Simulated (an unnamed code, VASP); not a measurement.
## Two plane-wave programs on Al2Ru

File INCAR:

```
SYSTEM = Al2Ru
  PREC = Accurate
  ENCUT = 520
  EDIFF = 1E-6
  ISMEAR = 0
  SIGMA = 0.15
  LREAL = .False.
  LASPH = .True.
  NELM = 80
  ALGO = Fast
  ISIF = 2
  LWAVE = .False.
  LCHARG = .False.
  GGA = PS
  NBANDS = 17
```

The input KPOINTS:

```
regular mesh
0
Gamma
  22 22 22
  0 0 0
```

Contents of POSCAR:

```
Al2Ru
1.0
   -1.5840890652      1.5840890652      4.1483787927
    1.5840890652     -1.5840890652      4.1483787927
    1.5840890652      1.5840890652     -4.1483787927
Al Ru
2 1
Direct
    0.6590760825      0.6590760825      0.0000000000
    0.3409239175      0.3409239175      0.0000000000
    0.0000000000      0.0000000000      0.0000000000
```

Input for the unnamed code:

```yaml
crystal:
  lattice:
    - [-1.5840890652, 1.5840890652, 4.1483787927]
    - [1.5840890652, -1.5840890652, 4.1483787927]
    - [1.5840890652, 1.5840890652, -4.1483787927]
  atoms:
    - { symbol: Al, position: [0.6590760825, 0.6590760825, 0.0] }
    - { symbol: Al, position: [0.3409239175, 0.3409239175, 0.0] }
    - { symbol: Ru, position: [0.0, 0.0, 0.0] }
basis:
  ecutwfc: 420
kpoints:
  mp_grid: { grid: [22, 22, 22] }
hamiltonian:
  xc: pbesol
scf:
  occupations: { method: gaussian, width: 0.15 }
output:
  forces: true
  stress: true
  eigenvalues: true
  write_density: true
  write_potential: true
  elf: true
  volumetric_format: npy
```

Change from the starting cell: strain +0.015 along x and y, -0.015 along z, atoms carried along.

Alike in both runs: task single point; functional PBEsol; k mesh 22 × 22 × 22; occupations gaussian, width 0.15 eV; no spin polarisation.

```csv
,VASP,unnamed code
version,VASP 6.6.1,unnamed code
potentials or method,"VASP PAW PBE potentials, release 64 (Al, Ru_pv)","scalar-relativistic, plane waves, PAW"
plane-wave cutoff (eV),520,420
valence electrons in the cell,20,22
```

The unnamed code gave:

```
gap on the k mesh at the Fermi level (eV)                     : none
pressure (GPa)                                                : -2.3
traceless stress, the component that is largest in VASP (GPa) : 4.28
rms of the force components (eV/Å)                            : 0.101
```

Question: Estimate VASP's values.

Answer: gap on the k mesh at the Fermi level (eV): none; pressure (GPa): -2.2; traceless stress, the component that is largest in VASP (GPa): 4.31; rms of the force components (eV/Å): 0.102.

VASP's potentials were made for PBE, not for PBEsol. Atom by atom the forces differ by 0.000 eV/Å (rms over components). A gap of «none» marks a metal or a gap that the smearing closes. The functional is the same, so the differences come from potentials, cutoffs and numerics. VASP's potentials hold 20 valence electrons a cell and the unnamed code's 22, so a difference there can come from the potentials and not from the codes.

Cost of the runs:

|  | unnamed code | VASP |
| --- | --- | --- |
| wall time | 14 s | not given |
| run on | 2 threads | 1 core |
| processor | Intel Xeon Platinum 8488C (Sapphire Rapids) | Intel Xeon 8259CL |
| launch command | `dft run input.yaml --threads 2 --pin off --max-ram 5120MiB --backend cpu --events-out ev --progress --plain --runs-dir out` | `mpirun -np 1 vasp_std > vasp.out` |

Each time is that of a single run on a shared host, so it is rough. A time includes anything else that the run computed. The unnamed code was a development build.
